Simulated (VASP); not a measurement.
# Cr (Im-3m) in VASP: further runs

Cr is run at these levels: PBEsol; tasks: single point.

Program: VASP 6.6.1. These are calculated values, not measurements. Logs are shortened: lines on timing, memory, paths and dates and some standing lists are left out, and cuts for length are marked.

## 1. The cell of the first run

It takes space group Im-3m (No. 229, cubic). The conventional cell has a = 2.884 Å, b = 2.884 Å, c = 2.884 Å, α = 90.00°, β = 90.00°, γ = 90.00°. Within 3.3 Å of Cr (site symmetry m-3m) lie 14 Cr at 2.50 to 2.88 Å.

## 2. Single point, PBEsol

The input, INCAR:

```
SYSTEM = Cr
PREC = Accurate
ENCUT = 520
EDIFF = 1E-6
ISMEAR = 0
SIGMA = 0.15
LREAL = .False.
LASPH = .True.
NELM = 80
ALGO = Normal
ISIF = 2
LWAVE = .False.
LCHARG = .False.
GGA = PS
NBANDS = 12
```

The input, KPOINTS:

```
Automatic mesh
0
Gamma
  24 24 24
  0 0 0
```

The input, POSCAR:

```
Cr
1.0
   -1.4419500000      1.4419500000      1.4419500000
    1.4419500000     -1.4419500000      1.4419500000
    1.4419500000      1.4419500000     -1.4419500000
Cr
1
Direct
    0.0000000000      0.0000000000      0.0000000000
```

Potentials or basis: VASP PAW PBE potentials, release 64 (Cr_pv).

Command:

```bash
> cat potpaw_PBE.64/Cr_pv/POTCAR > POTCAR
> mpirun -np 1 vasp_std > vasp.out
```

OUTCAR:

```text
SYSTEM = Cr
   PREC = Accurate
   ENCUT = 520
   EDIFF = 1E-6
   ISMEAR = 0
   LREAL = .False.
   LASPH = .True.
   NELM = 80
   ISIF = 2
   GGA = PS

 ion  position               nearest neighbor table
   1  0.000  0.000  0.000-

  LATTYP: Found a body centered cubic cell.
 ALAT       =     2.8839000000

  Lattice vectors:

 A1 = (  -1.4419500000,   1.4419500000,   1.4419500000)
 A2 = (   1.4419500000,  -1.4419500000,   1.4419500000)
 A3 = (   1.4419500000,   1.4419500000,  -1.4419500000)

Analysis of symmetry for initial positions (statically):
=====================================================================
 Subroutine PRICEL returns:
 Original cell was already a primitive cell.

 Routine SETGRP: Setting up the symmetry group for a
 body centered cubic supercell.

 Subroutine GETGRP returns: Found 48 space group operations
 (whereof 48 operations were pure point group operations)
 out of a pool of 48 trial point group operations.

The static configuration has the point symmetry O_h .

Analysis of symmetry for dynamics (positions and initial velocities):
=====================================================================
 Subroutine PRICEL returns:
 Original cell was already a primitive cell.

 Routine SETGRP: Setting up the symmetry group for a
 body centered cubic supercell.

 Subroutine GETGRP returns: Found 48 space group operations
 (whereof 48 operations were pure point group operations)
 out of a pool of 48 trial point group operations.

The dynamic configuration has the point symmetry O_h .

 Subroutine INISYM returns: Found 48 space group operations
 (whereof 48 operations are pure point group operations),
 and found     1 'primitive' translations

----------------------------------------------------------------------------------------

                                     Primitive cell

  volume of cell :      11.9925

  direct lattice vectors                    reciprocal lattice vectors
    -1.441950000  1.441950000  1.441950000     0.000000000  0.346752661  0.346752661
     1.441950000 -1.441950000  1.441950000     0.346752661  0.000000000  0.346752661
     1.441950000  1.441950000 -1.441950000     0.346752661  0.346752661  0.000000000

  length of vectors
     2.497530662  2.497530662  2.497530662     0.490382316  0.490382316  0.490382316

  position of ions in fractional coordinates (direct lattice)
     0.000000000  0.000000000  0.000000000

  ion indices of the primitive-cell ions
   primitive index   ion index
                 1           1

----------------------------------------------------------------------------------------

 KPOINTS: Automatic mesh

Automatic generation of k-mesh.
 Grid dimensions read from file:
 generate k-points for:   24   24   24

 Generating k-lattice:

  Cartesian coordinates                     Fractional coordinates (reciprocal lattice)
     0.000000000  0.014448028  0.014448028     0.041666667  0.000000000  0.000000000
     0.014448028  0.000000000  0.014448028     0.000000000  0.041666667  0.000000000
     0.014448028  0.014448028  0.000000000     0.000000000  0.000000000  0.041666667

  Length of vectors
     0.020432597  0.020432597  0.020432597

  Shift w.r.t. Gamma in fractional coordinates (k-lattice)
     0.000000000  0.000000000  0.000000000

 Subroutine IBZKPT returns following result:
 ===========================================

 Found    413 irreducible k-points:

 Following reciprocal coordinates:
            Coordinates               Weight
  0.000000  0.000000  0.000000      1.000000
  0.041667  0.000000  0.000000     12.000000
  0.083333  0.000000  0.000000     12.000000
  0.125000  0.000000  0.000000     12.000000
  0.166667  0.000000  0.000000     12.000000
  0.208333  0.000000  0.000000     12.000000
[... 16 lines left out ...]
  0.416667  0.041667  0.000000     48.000000
  0.458333  0.041667  0.000000     48.000000
 [... further k-points ...]
   k-points           NKPTS =    413   k-points in BZ     NKDIM =    413   number of bands    NBANDS=     12
   number of dos      NEDOS =    301   number of ions     NIONS =      1
   total plane-waves  NPLWV =   8000
   dimension x,y,z NGX =    20 NGY =   20 NGZ =   20
   dimension x,y,z NGXF=    40 NGYF=   40 NGZF=   40
   ions per type =               1
   NGX,Y,Z   is equivalent  to a cutoff of  13.31, 13.31, 13.31 a.u.
   NGXF,Y,Z  is equivalent  to a cutoff of  26.63, 26.63, 26.63 a.u.
 SYSTEM =  Cr
   PREC   = accura    normal or accurate (medium, high low for compatibility)
   ISTART =      0    job   : 0-new  1-cont  2-samecut
   ICHARG =      2    charge: 1-file 2-atom 10-const
   ISPIN  =      1    spin polarized calculation?
   LNONCOLLINEAR =      F non collinear calculations
   LSORBIT =      F    spin-orbit coupling
   LASPH  =      T    aspherical Exc in radial PAW
   ENCUT  =  520.0 eV  38.22 Ry    6.18 a.u.   4.64  4.64  4.64*2*pi/ulx,y,z
   NELM   =     80;   NELMIN=  2; NELMDL= -5     # of ELM steps
   EDIFF  = 0.1E-05   stopping-criterion for ELM
   LREAL  =      F    real-space projection
   EDIFFG = 0.1E-04   stopping-criterion for IOM
   NSW    =      0    number of steps for IOM
   IBRION =     -1    ionic relax: 0-MD 1-quasi-New 2-CG
   NFREE  =      0    steps in history (QN), initial steepest desc. (CG)
   ISIF   =      2    stress and relaxation
   ISYM   =      2    0-nonsym 1-usesym 2-fastsym
   POTIM  = 0.5000    time-step for ionic-motion
   TEBEG  =    0.0;   TEEND  =   0.0 temperature during run
   PSTRESS=    0.0 pullay stress
   NELECT =      12.0000    total number of electrons
   NUPDOWN=      -1.0000    fix difference up-down
   EMIN   =  10.00;   EMAX   =-10.00  energy-range for DOS
   EFERMI =   0.00;   METHOD = LEGACY
   ISMEAR =     0;   SIGMA  =   0.15  broadening in eV -4-tet -1-fermi 0-gaus
   EFERMI_NEDOS =   21; number of points for ismear=-14 and -15
   IALGO  =     38    algorithm
   IMIX   =      4    mixing-type and parameters
     AMIX     =   0.40;   BMIX     =  1.00
     AMIX_MAG =   1.60;   BMIX_MAG =  1.00
  volume/ion in A,a.u.               =      11.99        80.93
  Fermi-wavevector in a.u.,A,eV,Ry     =   1.637439  3.094310 36.480015  2.681205
  Thomas-Fermi vector in A             =   2.728578
   LORBIT       =      0    0 simple, 1 ext, 2 COOP (PROOUT), +10 PAW based schemes
   GGA     = PS    functional components
   LHFCALC =     F    Hartree Fock is set to
   AEXX    =    0.0000 exact exchange contribution
   IVDW    =     0    specifies the selected vdW correction
   LEPSILON=     F    determine dielectric tensor
   LRPA    =     F    only Hartree local field effects (RPA)
 non-spin polarized calculation
 Gauss-broadening in eV      SIGMA  =   0.15
  energy-cutoff  :      520.00
  volume of cell :       11.99
 maximum number of plane-waves:       339
   NGX =  9   NGY =  9   NGZ =  9

 number of electron      11.9999992 magnetization

 Free energy of the ion-electron system (eV)
  ---------------------------------------------------
  ext. energy  EPLUGINS =         0.00000000
  ---------------------------------------------------
  free energy    TOTEN  =       -10.19492889 eV

  energy without entropy =      -10.18755902  energy(sigma->0) =      -10.19124396

 E-fermi :  10.3060     XC(G=0): -13.6151

 val. band max:       10.3015186077   @ k =  -0.2500   0.2500   0.1250
 cond. band min:      10.3283003174   @ k =  -0.3333   0.3333   0.2083
 fundamental gap:      0.0267817098
 Fermi energy:        10.3059634170

 k-point     1 :       0.0000    0.0000    0.0000
  band No.  band energies     occupation
      1     -32.3367      2.00000
      2     -32.3367      2.00000
      3     -32.3367      2.00000
      4       2.5532      2.00000
      5       9.4335      2.00000
      6       9.4335      2.00000
      7       9.4335      2.00000
      8      11.3597      0.00000
      9      11.3597      0.00000
     10      17.3578      0.00000
     11      32.2974      0.00000
     12      32.2974      0.00000

 k-point     2 :       0.0417    0.0000    0.0000
  band No.  band energies     occupation
      1     -32.3514      2.00000
      2     -32.3413      2.00000
      3     -32.3368      2.00000
      4       2.6274      2.00000
      5       9.4052      2.00000
      6       9.4294      2.00000
      7       9.4830      2.00000
      8      11.3275      0.00000
      9      11.3617      0.00000
     10      17.3579      0.00000
     11      32.1044      0.00000
     12      32.2754      0.00000

 k-point     3 :       0.0833    0.0000    0.0000
  band No.  band energies     occupation
      1     -32.3942      2.00000
      2     -32.3545      2.00000
      3     -32.3370      2.00000
      4       2.8470      2.00000
      5       9.3231      2.00000
      6       9.4121      2.00000
      7       9.6295      2.00000
      8      11.2427      0.00000
      9      11.3680      0.00000
     10      17.3579      0.00000
     11      31.5472      0.00000
     12      32.1736      0.00000

 k-point     4 :       0.1250    0.0000    0.0000
  band No.  band energies     occupation
      1     -32.4619      2.00000
      2     -32.3755      2.00000
      3     -32.3374      2.00000
      4       3.2015      2.00000
      5       9.1947      2.00000
      6       9.3693      2.00000
      7       9.8677      1.99996
      8      11.1384      0.00000
      9      11.3800      0.00000
     10      17.3578      0.00000
     11      30.6688      0.00000
     12      31.9059      0.00000

 k-point     5 :       0.1667    0.0000    0.0000
  band No.  band energies     occupation
      1     -32.5493      2.00000
      2     -32.4028      2.00000
      3     -32.3379      2.00000
      4       3.6720      2.00000
      5       9.0314      2.00000
      6       9.2909      2.00000
      7      10.1881      1.73363
      8      11.0566      0.00000
      9      11.3993      0.00000
     10      17.3578      0.00000
     11      29.5167      0.00000
     12      31.4110      0.00000

 k-point     6 :       0.2083    0.0000    0.0000
  band No.  band energies     occupation
      1     -32.6501      2.00000
      2     -32.4345      2.00000
      3     -32.3385      2.00000
      4       4.2262      2.00000
      5       8.8466      2.00000
      6       9.1895      2.00000
      7      10.5770      0.01060
      8      11.0276      0.00000
      9      11.4272      0.00000
     10      17.3577      0.00000
     11      28.1529      0.00000
     12      30.7262      0.00000

 k-point     7 :       0.2500    0.0000    0.0000
  band No.  band energies     occupation
      1     -32.7571      2.00000
      2     -32.4683      2.00000
      3     -32.3391      2.00000
      4       4.8114      2.00000
      5       8.6543      2.00000
      6       9.1182      2.00000
      7      11.0160      0.00000
      8      11.0553      0.00000
      9      11.4638      0.00000
     10      17.3576      0.00000
     11      26.6549      0.00000
     12      29.9525      0.00000

 k-point     8 :       0.2917    0.0000    0.0000
  band No.  band energies     occupation
      1     -32.8628      2.00000
      2     -32.5020      2.00000
      3     -32.3398      2.00000
      4       5.3463      2.00000
      5       8.4677      2.00000
      6       9.1675      2.00000
      7      11.1240      0.00000
      8      11.4811      0.00000
      9      11.5075      0.00000
     10      17.3574      0.00000
     11      25.1030      0.00000
     12      29.1840      0.00000
[... 166 lines left out ...]
 k-point    20 :       0.2917    0.0417    0.0000
  band No.  band energies     occupation
      1     -32.9137      2.00000
      2     -32.5195      2.00000
      3     -32.3456      2.00000
      4       5.6119      2.00000
      5       8.3834      2.00000
      6       9.1995      2.00000
      7      11.1369      0.00000
      8      11.5630      0.00000
      9      11.7911      0.00000
     10      17.3573      0.00000
     11      24.3511      0.00000
     12      28.6798      0.00000

 k-point    21 :       0.3333    0.0417    0.0000
  band No.  band energies     occupation
      1     -33.0026      2.00000
      2     -32.5497      2.00000
      3     -32.3463      2.00000
      4       5.9096      2.00000
      5       8.2286      2.00000
      6       9.5564      2.00000
      7      11.2343      0.00000
      8      11.6176      0.00000
      9      12.2505      0.00000
     10      17.3569      0.00000
     11      22.8614      0.00000
     12      28.0566      0.00000

 k-point    22 :       0.3750    0.0417    0.0000
  band No.  band energies     occupation
      1     -33.0746      2.00000
      2     -32.5742      2.00000
      3     -32.3468      2.00000
      4       6.0388      2.00000
      5       8.1052      2.00000
      6      10.0806      1.96639
      7      11.3185      0.00000
      8      11.6837      0.00000
      9      12.6600      0.00000
     10      17.3563      0.00000
     11      21.5221      0.00000
     12      27.5601      0.00000

 k-point    23 :       0.4167    0.0417    0.0000
  band No.  band energies     occupation
      1     -33.1253      2.00000
      2     -32.5915      2.00000
      3     -32.3472      2.00000
      4       6.0717      2.00000
      5       8.0195      2.00000
      6      10.6007      0.00545
      7      11.3622      0.00000
      8      11.7733      0.00000
      9      12.9801      0.00000
     10      17.3554      0.00000
     11      20.4588      0.00000
     12      27.2154      0.00000

 k-point    24 :       0.4583    0.0417    0.0000
  band No.  band energies     occupation
      1     -33.1514      2.00000
      2     -32.6005      2.00000
      3     -32.3474      2.00000
      4       6.0724      2.00000
      5       7.9756      2.00000
      6      10.9272      0.00000
      7      11.3577      0.00000
      8      11.8607      0.00000
      9      13.1642      0.00000
     10      17.3545      0.00000
     11      19.8464      0.00000
     12      27.0390      0.00000

 [... further k-points ...]
[... 5 lines left out ...]
  --------------------------------------------------------------------------------------
  -------------------------------------------------------------------------------------
  Total       -1.3561044     -1.3561044     -1.3561044      0.0000000      0.0000000      0.0000000
  in kB     -181.1728491   -181.1728491   -181.1728491      0.0000000      0.0000000      0.0000000
  external PRESSURE =    -181.1728491 kB  Pullay stress =       0.0000000 kB

 VOLUME and BASIS-vectors are now :
 -----------------------------------------------------------------------------
  energy-cutoff  :      520.00
  volume of cell :       11.99
      direct lattice vectors                 reciprocal lattice vectors
    -1.441950000  1.441950000  1.441950000     0.000000000  0.346752661  0.346752661
     1.441950000 -1.441950000  1.441950000     0.346752661  0.000000000  0.346752661
     1.441950000  1.441950000 -1.441950000     0.346752661  0.346752661  0.000000000

 POSITION                                       TOTAL-FORCE (eV/Angst)
 -----------------------------------------------------------------------------------
      0.00000      0.00000      0.00000         0.000000      0.000000     -0.000000
 -----------------------------------------------------------------------------------
    total drift:                                0.000000     -0.000000      0.000000

  FREE ENERGIE OF THE ION-ELECTRON SYSTEM (eV)
  ---------------------------------------------------
  free  energy   TOTEN  =       -10.1949288894 eV

  energy  without entropy=      -10.1875590221  energy(sigma->0) =      -10.19124396
```

It took 19 s on 1 thread of Intel Xeon 6975P-C (Granite Rapids), shared host; peak memory 0.17 GiB.

What came out:

```
Free energy            : -10.1949 eV
Pressure               : -18.1 GPa
Band gap on the k mesh : zero (band 6 reaches 12.64 eV, above the bottom of band 7 at 9.43 eV)
```

Caveat: the PAW data sets were made with another functional, which shifts forces and pressure a little; the run has no spin polarisation. Spin polarisation is off, so any magnetic state and its effect on volume and gap are missing.

## 3. Single point, PBEsol

The input, INCAR:

```
SYSTEM = Cr
ALGO = Fast
EDIFF = 1E-6
ENCUT = 520
GGA = PS
ISIF = 2
ISMEAR = 0
LASPH = .True.
LCHARG = .False.
LREAL = .False.
LWAVE = .False.
NBANDS = 12
NELM = 60
PREC = Accurate
SIGMA = 0.15
```

The input, KPOINTS:

```
k-points
0
Gamma
  26 26 26
  0 0 0
```

POSCAR is that of step 2.

Potentials or basis: VASP PAW PBE potentials, release 64 (Cr_pv).

Command:

```bash
> cat potpaw_PBE.64/Cr_pv/POTCAR > POTCAR
> mpirun -np 1 vasp_std > vasp.out
```

Run time: 28 s. Hardware: 1 thread of Intel Xeon 6975P-C (Granite Rapids), shared host; peak memory 0.19 GiB.

It converged, with:

```
Free energy            : -10.1939 eV
Pressure               : -18.1 GPa
Band gap on the k mesh : zero (band 6 reaches 12.64 eV, above the bottom of band 7 at 9.44 eV)
```

Levels at points of the mesh, in eV from the Fermi level:
```csv
k point,band 3,band 4,band 5,band 6,band 7,band 8,band 9,band 10
"(0.00, 0.00, 0.00)",-42.63,-7.74,-0.86,-0.86,-0.86,1.07,1.07,7.07
"(0.50, 0.00, 0.00)",-42.63,-4.26,-2.33,1.02,1.07,1.38,2.72,7.06
"(0.50, 0.50, 0.50)",-43.20,-4.11,-4.11,2.34,2.34,2.34,7.06,10.24
```

Caveat: the PAW data sets were made with another functional, which shifts forces and pressure a little; the run has no spin polarisation.
